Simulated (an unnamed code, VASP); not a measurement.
## BiB2P in VASP and in the unnamed code

```
CELL_PARAMETERS angstrom
3.44235 0.00000 0.00000
0.00000 3.44235 0.00000
0.00000 0.00000 4.99878
ATOMIC_POSITIONS crystal
P 0.00000 0.00000 0.00000
B 0.00000 0.50000 0.79626
B 0.50000 0.00000 0.20374
Bi 0.50000 0.50000 0.50000
```

Alike in both runs: task single point; functional PBE; k mesh 6 × 6 × 4; occupations fermi-dirac, width 0.02 eV; no spin polarisation.

```csv
,VASP,unnamed code
version,VASP 6.6.1,unnamed code
potentials or method,"VASP PAW PBE potentials, release 64 (P, B, Bi_d)","plane waves, PAW"
plane-wave cutoff (eV),520,420
valence electrons in the cell,26,26
```

|  | VASP | unnamed code | unnamed code less VASP |
| --- | --- | --- | --- |
| pressure (GPa) | 7.8 | 7.9 | +0.15 |
| rms of the force components (eV/Å) | 0.064 | 0.063 | -0.0013 |

The functional is the same, so the differences come from potentials, cutoffs and numerics.

Spin-orbit coupling is off throughout.

Run times:

- unnamed code: 2.2 s of wall time on 2 threads of an Intel Xeon Platinum 8375C (Ice Lake), started by `dft run input.yaml --threads 2 --pin off --max-ram 2764MiB --backend cpu --events-out ev --progress --plain --runs-dir out`.

Each time is that of a single run on a shared host, so it is rough. A run may also have computed things that aren't shown. The unnamed code was a development build.
